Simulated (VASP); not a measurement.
Runs of VASP 6.6.1 on LiY. The structure is that of space group Pm-3m (No. 221), or close to it. The cells are those of the table. 

```csv
task,cell,k mesh,cutoff (eV),gap on the mesh (eV),pressure (GPa),relaxed volume (Å³/atom)
single point,"a = 3.718 Å, 2 atoms",6 × 6 × 6,520,none,-,-
relaxation of cell and atoms,"relaxed from a = 3.416 Å, 2 atoms",6 × 6 × 6,600,none,0.0,25.70
single point,"a = 3.725 Å, 2 atoms",16 × 16 × 16,520,none,-,-
relaxation of cell and atoms,"relaxed from a = 3.718 Å, 2 atoms",16 × 16 × 16,600,none,0.0,(a)
single point,"a = 3.416 Å, 2 atoms",6 × 6 × 6,520,none,-,-
```

Alike in all rows: level PBE; potentials or basis VASP PAW PBE potentials, release 64 (Li_sv, Y_sv); no spin polarisation; smearing gaussian 0.1 eV.

**Question.** Fill in the values left out.

**Answer.** (a) 25.74.

Caveats: the cutoff is under 1.25 times the usual one of these potentials, so pressure, stress and relaxed cells hold a basis-set (Pulay) error; the volume moved by over 15 % at a fixed basis, so the end points are rough (at least some runs).

A k mesh can miss the band edges, and the runs leave out spin-orbit coupling on Y.

A gap of «none» marks levels without a gap at the run's occupations.

Wall time of the runs with 2 atoms in the input: PBE single point (3 runs), 7.5 to 42 s each; PBE cell relaxation (2 runs), 21 s to 6.4 min each. They ran on one MPI rank of Intel Xeon 6975P-C (Granite Rapids). Launch command: `mpirun -np 1 vasp_std > vasp.out`. The times give a sense of scale, and aren't a controlled comparison. The hosts were shared with other jobs, which can slow a run.
